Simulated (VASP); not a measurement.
# Ba (P6_3/mmc) in VASP: notebook, part 2 of 2

VASP 6.6.1. The steps go on from the part before.

## 3. Relaxation of shape and atoms at fixed volume, PBE

This run uses another cell than the first one, of 25.56 Å³/atom.

Contents of INCAR:

```
ALGO     = Normal         # electronic algorithm
EDIFF    = 1E-6           # SCF threshold, eV
EDIFFG   = -0.005         # ionic threshold
ENCUT    = 600            # plane-wave cutoff, eV
GGA      = PE             # functional
IBRION   = 2              # ionic algorithm
ISIF     = 4              # what is computed and relaxed
ISMEAR   = -1             # smearing method
LASPH    = True           # aspherical terms in the spheres
LCHARG   = False          # write CHGCAR
LREAL    = False          # projectors in reciprocal space
LWAVE    = False          # write WAVECAR
NELM     = 80             # most SCF steps
NSW      = 50             # ionic steps
PREC     = Accurate       # precision mode
SIGMA    = 0.05           # smearing width, eV
```

Contents of KPOINTS:

```
k-points
0
Gamma
  6 6 4
```

Contents of POSCAR:

```
Ba
1.0
    3.3016209631      0.0000000000      0.0000000000
   -1.6508104815      2.8592876277      0.0000000000
    0.0000000000      0.0000000000     10.8285910018
Ba
4
Direct
    0.0000000000      0.0000000000      0.0000000000
    0.0000000000      0.0000000000      0.5000000000
    0.3333333333      0.6666666667      0.2500000000
    0.6666666667      0.3333333333      0.7500000000
```

Potentials or basis: VASP PAW PBE potentials, release 64 (Ba_sv).

On the command line:

```
$ cat potpaw_PBE.64/Ba_sv/POTCAR > POTCAR
$ mpirun -np 1 vasp_std > vasp.out
```

Wall time 1.7 min (1 thread of Intel Xeon Platinum 8375C at 2.90GHz (Ice Lake), shared host); peak memory 0.26 GiB.

It converged, with:

- Free energy: -0.6034 eV
- Energy gained by relaxing: 4.7 meV/atom
- Ionic steps: 3
- Pressure after relaxing: 28.6 GPa
- Band gap on the k mesh: zero (bands 20 and 21 overlap by 1.39 eV)

Step by step:
| step | energy change (eV) | largest force (eV/Å) | pressure (GPa) | volume (Å³) |
| --- | --- | --- | --- | --- |
| 1 | 0.0000 | 0.0000 | 28.91 | 102.22 |
| 2 | -0.0182 | 0.0000 | 28.61 | 102.22 |
| 3 | -0.0188 | 0.0000 | 28.64 | 102.22 |

Final structure:
```yaml
crystal:
  lattice:
    - [3.32848, 0.00000, 0.00000]
    - [-1.66424, 2.88254, 0.00000]
    - [0.00000, 0.00000, 10.65456]
  atoms:
    - { symbol: Ba, position: [0.00000, 0.00000, 0.00000] }
    - { symbol: Ba, position: [0.00000, 0.00000, 0.50000] }
    - { symbol: Ba, position: [0.33333, 0.66667, 0.25000] }
    - { symbol: Ba, position: [0.66667, 0.33333, 0.75000] }
```

Levels at points of the mesh, in eV from the Fermi level:
```csv
k point,band 18,band 19,band 20,band 21,band 22,band 23
"(0.00, 0.00, 0.00)",-1.16,-0.63,-0.56,1.78,1.78,1.97
"(0.50, 0.00, 0.00)",-2.63,-1.76,-1.24,-0.74,0.42,0.68
"(0.00, 0.00, 0.50)",-1.36,-0.44,-0.44,2.04,2.04,2.04
"(0.50, 0.00, 0.50)",-2.33,-1.55,-1.55,-0.81,-0.81,1.56
```

Caveat: the k points lie up to 0.36 Å⁻¹ apart in the final cell, too coarse for converged energies and pressures of a metal; spin-orbit coupling is left out, which moves the levels of the heavy elements.

## 4. Relaxation of shape and atoms at fixed volume, PBE

This run uses another cell than the first one, of 31.95 Å³/atom.

Contents of INCAR:

```
PREC = Accurate
ENCUT = 600
EDIFF = 1E-6
ISMEAR = -1
SIGMA = 0.05
LREAL = False
LASPH = True
NELM = 60
ALGO = Normal
ISIF = 4
LWAVE = False
LCHARG = False
GGA = PE
IBRION = 2
NSW = 50
EDIFFG = -0.005
```

Contents of KPOINTS:

```
regular mesh
0
Gamma
  6 6 4
```

Contents of POSCAR:

```
Ba
1.0
    3.5565633681      0.0000000000      0.0000000000
   -1.7782816840      3.0800742270      0.0000000000
    0.0000000000      0.0000000000     11.6647460493
Ba
4
Direct
    0.0000000000      0.0000000000      0.0000000000
    0.0000000000      0.0000000000      0.5000000000
    0.3333333333      0.6666666667      0.2500000000
    0.6666666667      0.3333333333      0.7500000000
```

On the command line:

```
$ cat potpaw_PBE.64/Ba_sv/POTCAR > POTCAR
$ mpirun -np 1 vasp_std > vasp.out
```

Run time: 99 s. Hardware: 1 thread of Intel Xeon Platinum 8375C at 2.90GHz (Ice Lake), shared host; peak memory 0.29 GiB.

Results (log left out):

| Property | Result |
| --- | --- |
| Free energy | -3.8061 eV |
| Energy gained by relaxing | 2.4 meV/atom |
| Ionic steps | 3 |
| Pressure after relaxing | 14.4 GPa |
| Band gap on the k mesh | zero (bands 20 and 21 overlap by 1.22 eV) |

The path:
```csv
step,energy change (eV),largest force (eV/Å),pressure (GPa),volume (Å³)
1,0.0000,0.0000,14.38,127.78
2,-0.0073,0.0000,14.39,127.78
3,-0.0094,0.0000,14.42,127.78
```

Final structure:
```
Ba
1.0
     3.58649    0.00000    0.00000
    -1.79324    3.10599    0.00000
     0.00000    0.00000   11.47090
Ba
4
Direct
  0.00000 0.00000 0.00000
  0.00000 0.00000 0.50000
  0.33333 0.66667 0.25000
  0.66667 0.33333 0.75000
```

Levels at points of the mesh, in eV from the Fermi level:
```
           k point  band 17  band 18  band 19  band 20  band 21  band 22  band 23  band 24
(0.00, 0.00, 0.00)    -2.10    -1.36    -0.81    -0.81     1.96     1.96     2.08     2.11
(0.50, 0.00, 0.00)    -1.92    -1.77    -1.30    -0.68    -0.20     0.52     0.65     1.67
(0.00, 0.00, 0.50)    -1.46    -1.46    -1.15    -1.15     2.06     2.06     2.15     2.15
(0.50, 0.00, 0.50)    -1.57    -1.57    -0.95    -0.95    -0.67    -0.67     1.63     1.63
```

Caveat: spin-orbit coupling is left out, which moves the levels of the heavy elements.

## 5. Relaxation of shape and atoms at fixed volume, PBE

This run uses another cell than the first one, of 38.33 Å³/atom.

Contents of INCAR:

```
SYSTEM = Ba
PREC     = Accurate       ! precision mode
ENCUT    = 600            ! plane-wave cutoff, eV
EDIFF    = 1E-7           ! SCF threshold, eV
ISMEAR   = -1             ! smearing method
SIGMA    = 0.05           ! smearing width, eV
LREAL    = .False.        ! projectors in reciprocal space
LASPH    = .True.         ! aspherical terms in the spheres
NELM     = 60             ! most SCF steps
ALGO     = Normal         ! electronic algorithm
ISIF     = 4              ! what is computed and relaxed
LWAVE    = .False.        ! write WAVECAR
LCHARG   = .False.        ! write CHGCAR
GGA      = PE             ! functional
IBRION   = 2              ! ionic algorithm
NSW      = 50             ! ionic steps
EDIFFG   = -0.005         ! ionic threshold
```

Contents of KPOINTS:

```
regular mesh
0
Gamma
  6 6 4
  0 0 0
```

Contents of POSCAR:

```
Ba
1.0
    3.7794125400      0.0000000000      0.0000000000
   -1.8897062700      3.2730672710      0.0000000000
    0.0000000000      0.0000000000     12.3956423466
Ba
4
Direct
    0.0000000000      0.0000000000      0.0000000000
    0.0000000000      0.0000000000      0.5000000000
    0.3333333333      0.6666666667      0.2500000000
    0.6666666667      0.3333333333      0.7500000000
```

On the command line:

```
$ cat potpaw_PBE.64/Ba_sv/POTCAR > POTCAR
$ mpirun -np 1 vasp_std > vasp.out
```

Wall time 2.4 min (1 thread of Intel Xeon Platinum 8375C at 2.90GHz (Ice Lake), shared host); peak memory 0.32 GiB.

It converged, with:

| Property | Result |
| --- | --- |
| Free energy | -5.6161 eV |
| Energy gained by relaxing | 1.0 meV/atom |
| Ionic steps | 3 |
| Pressure after relaxing | 8.3 GPa |
| Band gap on the k mesh | zero (bands 20 and 21 overlap by 0.94 eV) |

Step by step:
```csv
step,energy change (eV),largest force (eV/Å),pressure (GPa),volume (Å³)
1,0.0000,0.0000,8.35,153.34
2,-0.0030,0.0000,8.33,153.34
3,-0.0039,0.0000,8.31,153.34
```

Final structure:
```
Ba
1.0
     3.80039    0.00000    0.00000
    -1.90020    3.29124    0.00000
     0.00000    0.00000   12.25916
Ba
4
Cartesian
  0.0000 0.0000 0.0000
  0.0000 0.0000 6.1296
  0.0000 2.1942 3.0648
  1.9002 1.0971 9.1944
```

Levels at points of the mesh, in eV from the Fermi level:
```csv
k point,band 18,band 19,band 20,band 21,band 22,band 23
"(0.00, 0.00, 0.00)",-1.23,-1.21,-1.20,1.60,1.65,1.94
"(0.50, 0.00, 0.00)",-1.39,-1.06,-0.51,-0.05,0.38,0.49
"(0.00, 0.00, 0.50)",-2.07,-1.12,-1.12,1.87,1.87,2.09
"(0.50, 0.00, 0.50)",-1.22,-0.83,-0.83,-0.52,-0.52,1.46
```

Caveat: spin-orbit coupling is left out, which moves the levels of the heavy elements.

## 6. Relaxation of shape and atoms at fixed volume, PBE

This run uses another cell than the first one, of 38.33 Å³/atom.

Contents of INCAR:

```
PREC = Accurate
ENCUT = 600
EDIFF = 1E-7
ISMEAR = -1
SIGMA = 0.05
LREAL = False
LASPH = True
NELM = 100
ALGO = Normal
ISIF = 4
LWAVE = False
LCHARG = False
GGA = PE
IBRION = 2
NSW = 50
EDIFFG = -0.005
```

Contents of KPOINTS:

```
regular mesh
0
Gamma
  6 6 4
```

POSCAR is that of step 5.

Potentials or basis: VASP PAW PBE potentials, release 64 (Ba_sv).

On the command line:

```
$ cat potpaw_PBE.64/Ba_sv/POTCAR > POTCAR
$ mpirun -np 1 vasp_std > vasp.out
```

Wall time 2.3 min (1 thread of Intel Xeon Platinum 8375C at 2.90GHz (Ice Lake), shared host); peak memory 0.32 GiB.

The run converged. Its results:

* Free energy: -5.6161 eV
* Energy gained by relaxing: 1.0 meV/atom
* Ionic steps: 3
* Pressure after relaxing: 8.3 GPa
* Band gap on the k mesh: zero (bands 20 and 21 overlap by 0.94 eV)

The path:
```csv
step,energy change (eV),largest force (eV/Å),pressure (GPa),volume (Å³)
1,0.0000,0.0000,8.35,153.34
2,-0.0030,0.0000,8.33,153.34
3,-0.0039,0.0000,8.31,153.34
```

Final structure:
```yaml
crystal:
  lattice:
    - [3.80039, 0.00000, 0.00000]
    - [-1.90020, 3.29124, 0.00000]
    - [0.00000, 0.00000, 12.25916]
  atoms:
    - { symbol: Ba, position: [0.00000, 0.00000, 0.00000] }
    - { symbol: Ba, position: [0.00000, 0.00000, 0.50000] }
    - { symbol: Ba, position: [0.33333, 0.66667, 0.25000] }
    - { symbol: Ba, position: [0.66667, 0.33333, 0.75000] }
```

Levels at points of the mesh, in eV from the Fermi level:
```
           k point  band 18  band 19  band 20  band 21  band 22  band 23
(0.00, 0.00, 0.00)    -1.23    -1.21    -1.20     1.60     1.65     1.94
(0.50, 0.00, 0.00)    -1.39    -1.06    -0.51    -0.05     0.38     0.49
(0.00, 0.00, 0.50)    -2.07    -1.12    -1.12     1.87     1.87     2.09
(0.50, 0.00, 0.50)    -1.22    -0.83    -0.83    -0.52    -0.52     1.46
```

Caveat: spin-orbit coupling is left out, which moves the levels of the heavy elements.

## 7. The runs side by side

| task | cell | cutoff (eV) | gap on the mesh (eV) | pressure (GPa) |
| --- | --- | --- | --- | --- |
| single point | a = 4.481, b = 4.481, c = 14.697 Å, angles 90.0, 90.0, 120.0°, 4 atoms | 520 | none | 0.0 |
| relaxation of shape and atoms at fixed volume | relaxed from a = 3.302, b = 3.302, c = 10.829 Å, angles 90.0, 90.0, 120.0°, 4 atoms | 600 | none | 28.6 |
| relaxation of shape and atoms at fixed volume | relaxed from a = 3.557, b = 3.557, c = 11.665 Å, angles 90.0, 90.0, 120.0°, 4 atoms | 600 | none | 14.4 |
| relaxation of shape and atoms at fixed volume | relaxed from a = 3.779, b = 3.779, c = 12.396 Å, angles 90.0, 90.0, 120.0°, 4 atoms | 600 | none | 8.3 |

Alike in all rows: level PBE; potentials or basis VASP PAW PBE potentials, release 64 (Ba_sv); no spin polarisation; k mesh 6 × 6 × 4; smearing fermi-dirac 0.05 eV.

Caveats: some runs use coarse meshes; spin-orbit coupling is left out, which moves the levels of the heavy elements.

Absolute energies hang on the potentials; compare differences alone.
